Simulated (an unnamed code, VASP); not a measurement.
## Two plane-wave programs on Be3Se2O

```xyz
12
Lattice="5.3148 0.0000 0.0000 -2.6574 4.6027 0.0000 0.0000 0.0000 8.7282" Properties=species:S:1:pos:R:3 pbc="T T T"
Be    0.0000    0.0000    2.1821
Be    0.0000    0.0000    6.5462
Be    0.0000    3.0685    5.2117
Be    0.0000    3.0685    7.8806
Be    2.6574    1.5342    3.5165
Be    2.6574    1.5342    0.8476
Se    0.0000    3.0685    3.6727
Se    0.0000    3.0685    0.6914
Se    2.6574    1.5342    5.0556
Se    2.6574    1.5342    8.0368
O     0.0000    3.0685    2.1821
O     2.6574    1.5342    6.5462
```

Alike in both runs: task relaxation of cell and atoms; functional PBE; k mesh 6 × 6 × 2; occupations gaussian, width 0.1 eV; no spin polarisation.

```csv
,VASP,unnamed code
version,VASP 6.6.1,unnamed code
potentials or method,"VASP PAW PBE potentials, release 64 (Be, Se, O), cutoff 600 eV","scalar-relativistic, plane waves, PAW"
valence electrons in the cell,48,88
```

```csv
,VASP,unnamed code,unnamed code less VASP
"gap on the k mesh at the Fermi level, each at its own relaxed structure (eV)",0.87,1.04,+0.173
relaxed volume (Å³/atom),13.16,17.51,+4.346
relaxed length of the cell vector where the two differ most in proportion (Å),16.364,22.111,+5.7468
```

One of these differences is far larger than is usual between the two programs; its cause wasn't traced. VASP's potentials hold 48 valence electrons a cell and the unnamed code's 88, so a difference there can come from the potentials and not from the codes.

Noted on VASP's run: the volume moved by over 15 %.

Cost of the runs:

|  | VASP | unnamed code |
| --- | --- | --- |
| wall time | not given | 7.7 min |
| run on | 1 core | 1 thread |
| processor | Intel Xeon 6975P-C (Granite Rapids) | Intel Xeon at 2.7 GHz |
| launch command | `mpirun -np 1 vasp_std > vasp.out` | `dft run input.yaml --threads 1 --pin off --max-ram 2560MiB --backend cpu --events-out ev --progress --plain --runs-dir out` |

Each run was timed once on a shared host, so it is rough. The unnamed code's time covers its whole relaxation, of 42 steps. The unnamed code was a development build.
